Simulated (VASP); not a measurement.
## AgBr: single point with LDA

Crystal: AgBr.

```
CELL_PARAMETERS angstrom
3.94980 0.00000 0.03997
0.00000 3.94966 0.00000
-0.05573 0.00000 5.58130
ATOMIC_POSITIONS crystal
Ag 0.74996 0.75000 0.74999
Ag 0.25004 0.25000 0.25001
Br 0.24998 0.25000 0.75000
Br 0.75002 0.75000 0.25000
```

```
Program                : VASP 6.6.1
Task                   : single point
Functional             : LDA
Potentials or basis    : VASP PAW LDA potentials, release 64 (Ag, Br)
Cutoff                 : 500 eV
k mesh                 : 6 × 6 × 4
Occupations            : fermi-dirac, width 0.02 eV
Spin                   : no spin polarisation
Dipole correction      : no
Further INCAR settings : ALGO = Normal; EDIFF = 1e-06; NBANDS = 26
```

- Pressure: 0.1 GPa
- Band gap on the k mesh: 0.41 eV

Levels at points of the mesh, in eV from the valence-band top:
```csv
k point,band 16,band 17,band 18,band 19,band 20,band 21
"(0.00, 0.00, 0.00)",-2.24,-2.24,-2.24,0.41,1.18,6.78
"(0.50, 0.00, 0.00)",-2.17,-0.13,-0.13,4.75,4.75,5.18
"(0.00, 0.50, 0.00)",-2.17,-0.13,-0.13,4.75,4.75,5.18
"(0.50, 0.50, 0.00)",-2.74,-2.58,-2.58,1.18,1.18,6.78
"(0.00, 0.00, 0.50)",-2.15,-1.93,-1.93,3.27,3.27,6.48
"(0.50, 0.00, 0.50)",-0.01,0.00,0.00,3.26,3.26,6.40
"(0.00, 0.50, 0.50)",-0.01,0.00,0.00,3.26,3.26,6.40
"(0.50, 0.50, 0.50)",-2.65,-1.87,-1.87,3.76,3.76,6.94
```

It took 110 s on 1 thread of Oxide Virtual Turin-like Processor, with other jobs on the host, peak memory 0.2 GiB.

Caveat: semilocal functionals underestimate gaps, and a narrow one can read as zero. A k mesh can miss the band edges.
